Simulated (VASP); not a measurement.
CaBr, 2 atoms in the cell. Symmetry: Amm2, No. 38, orthorhombic system. The conventional cell has a = 4.341 Å, b = 3.917 Å, c = 6.784 Å, α = 90.00°, β = 90.00°, γ = 90.00°. Within 4.1 Å of Ca (site symmetry mm2) lie 6 Br at 3.10 to 3.21 Å and 6 Ca at 3.92 Å. Br (site symmetry mm2) has 6 Ca at 3.10 to 3.21 Å and 6 Br at 3.92 Å within 4.1 Å. 

```yaml
Program: VASP 6.6.1
Task: single point
Functional: PBE
Potentials_or_basis: VASP PAW PBE potentials, release 64 (Ca_sv, Br)
Cutoff: 520 eV
k_mesh: 10 × 10 × 8
Occupations: methfessel-paxton, width 0.1 eV
Spin: no spin polarisation
Dipole_correction: no
Further_INCAR_settings: ALGO = Normal; EDIFF = 1e-06; NBANDS = 16
```

Potentials or basis: VASP PAW PBE potentials, release 64 (Ca_sv, Br).

The run is started by

```bash
$ cat potpaw_PBE.64/Ca_sv/POTCAR potpaw_PBE.64/Br/POTCAR > POTCAR
$ mpirun -np 1 vasp_std > vasp.out
```

Hardware: 1 thread of Intel(R) Xeon(R) 6975P-C (Granite Rapids), on a shared host.

Q: How long does it take, and how much memory?

A: Wall time 50 s on 1 thread of Intel(R) Xeon(R) 6975P-C (Granite Rapids) (shared host), peak memory 0.28 GiB. Counts: scf iterations 12, k points 155.
